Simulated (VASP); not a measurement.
# In3GaP4 (P-4m2) in VASP: a series of runs, part 2 of 2

VASP 6.6.1. The steps go on from the part before.

## Step 3: Single point, PBE0

Input file POSCAR:

```
In3GaP4
1.0
    4.0893212642      0.0000000000      0.0000000000
    0.0000000000      4.0893212642      0.0000000000
    0.0000000000      0.0000000000     11.6325111174
Ga P In
1 4 3
Direct
    0.0000000000      0.0000000000      0.0000000000
    0.0000000000      0.5000000000      0.1100860121
    0.5000000000      0.0000000000      0.3702926724
    0.0000000000      0.5000000000      0.6297073276
    0.5000000000      0.0000000000      0.8899139879
    0.5000000000      0.5000000000      0.2406627390
    0.0000000000      0.0000000000      0.5000000000
    0.5000000000      0.5000000000      0.7593372610
```

Input file INCAR.step1:

```
ALGO     = Normal         # electronic algorithm
EDIFF    = 1E-5           # SCF threshold, eV
ENCUT    = 520            # plane-wave cutoff, eV
GGA      = PE             # functional
ISIF     = 2              # what is computed and relaxed
ISMEAR   = 0              # smearing method
KPAR     = 4            
LASPH    = T              # aspherical terms in the spheres
LREAL    = F              # projectors in reciprocal space
LWAVE    = T              # write WAVECAR
NBANDS   = 46             # bands
NELM     = 100            # most SCF steps
PREC     = Accurate       # precision mode
SIGMA    = 0.01           # smearing width, eV
```

Input file INCAR.step2:

```
AEXX     = 0.25           # exact-exchange fraction
ALGO     = Normal         # electronic algorithm
EDIFF    = 1E-6           # SCF threshold, eV
ENCUT    = 520            # plane-wave cutoff, eV
GGA      = PE             # functional
ISIF     = 2              # what is computed and relaxed
ISMEAR   = 0              # smearing method
ISTART   = 1            
KPAR     = 4            
LASPH    = T              # aspherical terms in the spheres
LCHARG   = T              # write CHGCAR
LHFCALC  = T              # exact exchange
LREAL    = F              # projectors in reciprocal space
LVHAR    = T            
LWAVE    = F              # write WAVECAR
NBANDS   = 46             # bands
NELM     = 100            # most SCF steps
PREC     = Accurate       # precision mode
PRECFOCK = Fast         
SIGMA    = 0.01           # smearing width, eV
```

Input file KPOINTS:

```
k-points
0
Gamma
  4 4 2
```

Potentials or basis: VASP PAW PBE potentials, release 64 (Ga_d, P, In_d).

Started as:

```bash
$ cat potpaw_PBE.64/Ga_d/POTCAR potpaw_PBE.64/P/POTCAR potpaw_PBE.64/In_d/POTCAR > POTCAR
$ cp INCAR.step1 INCAR
$ mpirun -np 4 vasp_std > vasp.out
$ cp INCAR.step2 INCAR
$ mpirun -np 4 vasp_std > vasp.out
```

OUTCAR:

```text
AEXX = 0.25
   EDIFF = 1E-6
   ENCUT = 520
   GGA = PE
   ISIF = 2
   ISMEAR = 0
   ISTART = 1
   LASPH = T
   LHFCALC = T
   LREAL = F
   NELM = 100
   PREC = Accurate
   PRECFOCK = Fast

 ion  position               nearest neighbor table
   1  0.000  0.000  0.000-   2 2.41   5 2.41   2 2.41   5 2.41
   2  0.000  0.500  0.110-   1 2.41   1 2.41   6 2.55   6 2.55
   3  0.500  0.000  0.370-   6 2.54   6 2.54   7 2.54   7 2.54
   4  0.000  0.500  0.630-   8 2.54   8 2.54   7 2.54   7 2.54
   5  0.500  0.000  0.890-   1 2.41   1 2.41   8 2.55   8 2.55
   6  0.500  0.500  0.241-   3 2.54   3 2.54   2 2.55   2 2.55
   7  0.000  0.000  0.500-   3 2.54   4 2.54   4 2.54   3 2.54
   8  0.500  0.500  0.759-   4 2.54   4 2.54   5 2.55   5 2.55

  LATTYP: Found a simple tetragonal cell.
 ALAT       =     4.0893212642
 C/A-ratio  =     2.8446068102

  Lattice vectors:

 A1 = (   4.0893212642,   0.0000000000,   0.0000000000)
 A2 = (   0.0000000000,   4.0893212642,   0.0000000000)
 A3 = (   0.0000000000,   0.0000000000,  11.6325111174)

Analysis of symmetry for initial positions (statically):
=====================================================================
 Subroutine PRICEL returns:
 Original cell was already a primitive cell.

 Routine SETGRP: Setting up the symmetry group for a
 simple tetragonal supercell.

 Subroutine GETGRP returns: Found  8 space group operations
 (whereof  8 operations were pure point group operations)
 out of a pool of 16 trial point group operations.

The static configuration has the point symmetry D_2d.

Analysis of symmetry for dynamics (positions and initial velocities):
=====================================================================
 Subroutine PRICEL returns:
 Original cell was already a primitive cell.

 Routine SETGRP: Setting up the symmetry group for a
 simple tetragonal supercell.

 Subroutine GETGRP returns: Found  8 space group operations
 (whereof  8 operations were pure point group operations)
 out of a pool of 16 trial point group operations.

The dynamic configuration has the point symmetry D_2d.

 Subroutine INISYM returns: Found  8 space group operations
 (whereof  8 operations are pure point group operations),
 and found     1 'primitive' translations

----------------------------------------------------------------------------------------

                                     Primitive cell

  volume of cell :     194.5252

  direct lattice vectors                    reciprocal lattice vectors
     4.089321264  0.000000000  0.000000000     0.244539359  0.000000000  0.000000000
     0.000000000  4.089321264  0.000000000     0.000000000  0.244539359  0.000000000
     0.000000000  0.000000000 11.632511117     0.000000000  0.000000000  0.085965961

  length of vectors
     4.089321264  4.089321264 11.632511117     0.244539359  0.244539359  0.085965961

  position of ions in fractional coordinates (direct lattice)
     0.000000000  0.000000000  0.000000000
     0.000000000  0.500000000  0.110086012
     0.500000000  0.000000000  0.370292672
     0.000000000  0.500000000  0.629707328
     0.500000000  0.000000000  0.889913988
     0.500000000  0.500000000  0.240662739
     0.000000000  0.000000000  0.500000000
     0.500000000  0.500000000  0.759337261

  ion indices of the primitive-cell ions
[... 55 lines left out ...]
   ions per type =               1   4   3
   NGX,Y,Z   is equivalent  to a cutoff of  12.20, 12.20, 12.86 a.u.
   NGXF,Y,Z  is equivalent  to a cutoff of  24.39, 24.39, 25.72 a.u.
 SYSTEM =  unknown system
   PREC   = accura    normal or accurate (medium, high low for compatibility)
   ISTART =      1    job   : 0-new  1-cont  2-samecut
   ICHARG =      0    charge: 1-file 2-atom 10-const
   ISPIN  =      1    spin polarized calculation?
   LNONCOLLINEAR =      F non collinear calculations
   LSORBIT =      F    spin-orbit coupling
   LASPH  =      T    aspherical Exc in radial PAW
   ENCUT  =  520.0 eV  38.22 Ry    6.18 a.u.   7.60  7.60 21.63*2*pi/ulx,y,z
   NELM   =    100;   NELMIN=  2; NELMDL=  0     # of ELM steps
   EDIFF  = 0.1E-05   stopping-criterion for ELM
   LREAL  =      F    real-space projection
   EDIFFG = 0.1E-04   stopping-criterion for IOM
   NSW    =      0    number of steps for IOM
   IBRION =     -1    ionic relax: 0-MD 1-quasi-New 2-CG
   NFREE  =      0    steps in history (QN), initial steepest desc. (CG)
   ISIF   =      2    stress and relaxation
   ISYM   =      3    0-nonsym 1-usesym 2-fastsym
   POTIM  = 0.5000    time-step for ionic-motion
   TEBEG  =    0.0;   TEEND  =   0.0 temperature during run
   PSTRESS=    0.0 pullay stress
   NELECT =      72.0000    total number of electrons
   NUPDOWN=      -1.0000    fix difference up-down
   EMIN   =  10.00;   EMAX   =-10.00  energy-range for DOS
   EFERMI =   0.00;   METHOD = LEGACY
   ISMEAR =     0;   SIGMA  =   0.01  broadening in eV -4-tet -1-fermi 0-gaus
   EFERMI_NEDOS =   21; number of points for ismear=-14 and -15
   IALGO  =     38    algorithm
   IMIX   =      1    mixing-type and parameters
     AMIX     =   0.40;   BMIX     =  1.00
     AMIX_MAG =   1.60;   BMIX_MAG =  1.00
  volume/ion in A,a.u.               =      24.32       164.09
  Fermi-wavevector in a.u.,A,eV,Ry     =   1.175422  2.221225 18.798027  1.381616
  Thomas-Fermi vector in A             =   2.311803
   LORBIT       =      0    0 simple, 1 ext, 2 COOP (PROOUT), +10 PAW based schemes
   GGA     = PE    functional components
   LHFCALC =     T    Hartree Fock is set to
   PRECFOCK=fast      Normal, Fast or Accurate (Low or Medium for compatibility)
   ENCUT4O =  -1.0   cutoff for four orbital integrals eV
   NKREDX  =     1    reduce k-point grid by
   NKREDY  =     1    reduce k-point grid by
   NKREDZ  =     1    reduce k-point grid by
   AEXX    =    0.2500 exact exchange contribution
   HFSCREEN=    0.0000 screening length (either q_TF or 0.3 A-1)
   HFSCREENC=   0.0000 screening length for correlation (either q_TF or 0.3 A-1)
   ENCUTFOCK=  -1.0 apply spherical cutoff to Coloumb kernel
   IVDW    =     0    specifies the selected vdW correction
   LEPSILON=     F    determine dielectric tensor
   LRPA    =     F    only Hartree local field effects (RPA)
 non-spin polarized calculation
 Gauss-broadening in eV      SIGMA  =   0.01
  energy-cutoff  :      520.00
  volume of cell :      194.53
 maximum number of plane-waves:      5264
  NGX = 18; NGY = 18; NGZ = 54

 number of electron      71.9999983 magnetization

 Free energy of the ion-electron system (eV)
  ---------------------------------------------------
  ext. energy  EPLUGINS =         0.00000000
  ---------------------------------------------------
  free energy    TOTEN  =       -44.14041406 eV

  energy without entropy =      -44.14041406  energy(sigma->0) =      -44.14041406

 E-fermi :   4.2239     XC(G=0):  -7.3879

 val. band max:        4.1682739933   @ k =   0.0000   0.0000   0.0000
 cond. band min:       6.3657371761   @ k =   0.0000   0.0000   0.0000
 fundamental gap:      2.1974631829
 Fermi energy:         4.2239411031

 k-point     1 :       0.0000    0.0000    0.0000
  band No.  band energies     occupation
      1     -13.1011      2.00000
      2     -13.0625      2.00000
      3     -13.0625      2.00000
      4     -13.0272      2.00000
      5     -12.9681      2.00000
      6     -11.9345      2.00000
[... 577 lines left out ...]
     45      13.5311      0.00000
     46      13.6144      0.00000

------------------------ aborting loop because EDIFF is reached ----------------------------------------

  FORCE on cell =-STRESS in cart. coord.  units (eV):
  Direction    XX          YY          ZZ          XY          YZ          ZX
  --------------------------------------------------------------------------------------
  -------------------------------------------------------------------------------------
  Total       -0.2590114     -0.2590114     -0.9126502      0.0000000      0.0000000      0.0000000
  in kB       -2.1333080     -2.1333080     -7.5169037      0.0000000      0.0000000      0.0000000
  external PRESSURE =      -3.9278399 kB  Pullay stress =       0.0000000 kB

 VOLUME and BASIS-vectors are now :
 -----------------------------------------------------------------------------
  energy-cutoff  :      520.00
  volume of cell :      194.53
      direct lattice vectors                 reciprocal lattice vectors
     4.089321264  0.000000000  0.000000000     0.244539359  0.000000000  0.000000000
     0.000000000  4.089321264  0.000000000     0.000000000  0.244539359  0.000000000
     0.000000000  0.000000000 11.632511117     0.000000000  0.000000000  0.085965961

 POSITION                                       TOTAL-FORCE (eV/Angst)
 -----------------------------------------------------------------------------------
      0.00000      0.00000      0.00000        -0.000000     -0.000000      0.000000
      0.00000      2.04466      1.28058         0.000000     -0.000000      0.053250
      2.04466      0.00000      4.30743        -0.000000     -0.000000      0.000940
      0.00000      2.04466      7.32508        -0.000000      0.000000     -0.000940
      2.04466      0.00000     10.35193        -0.000000     -0.000000     -0.053250
      2.04466      2.04466      2.79951        -0.000000     -0.000000     -0.000941
      0.00000      0.00000      5.81626        -0.000000     -0.000000      0.000000
      2.04466      2.04466      8.83300        -0.000000     -0.000000      0.000941
 -----------------------------------------------------------------------------------
    total drift:                               -0.000001      0.000009     -0.000021

  FREE ENERGIE OF THE ION-ELECTRON SYSTEM (eV)
  ---------------------------------------------------
  free  energy   TOTEN  =       -44.1404140573 eV

  energy  without entropy=      -44.1404140573  energy(sigma->0) =      -44.14041406
```

Wall time 14 min (4 MPI ranks of Intel Xeon 6975P-C (Granite Rapids), shared host); peak memory 0.39 GiB.

Results:

```yaml
Free_energy: -44.1404 eV
Pressure: -0.4 GPa
Largest_force: 0.053 eV/Å
Band_gap_on_the_k_mesh: 2.20 eV
```

Forces on the atoms (eV/Å):
```
Ga   0.000  0.000  0.000
P    0.000  0.000  0.053
P    0.000  0.000  0.001
P    0.000  0.000 -0.001
P    0.000  0.000 -0.053
In   0.000  0.000 -0.001
In   0.000  0.000  0.000
In   0.000  0.000  0.001
```

Stress tensor (GPa, compression positive):
```
-0.21  0.00  0.00
 0.00 -0.21  0.00
 0.00  0.00 -0.75
```

Caveat: the PAW data sets were made with another functional, which shifts forces and pressure a little; spin-orbit coupling is left out, which moves the levels of the heavy elements.
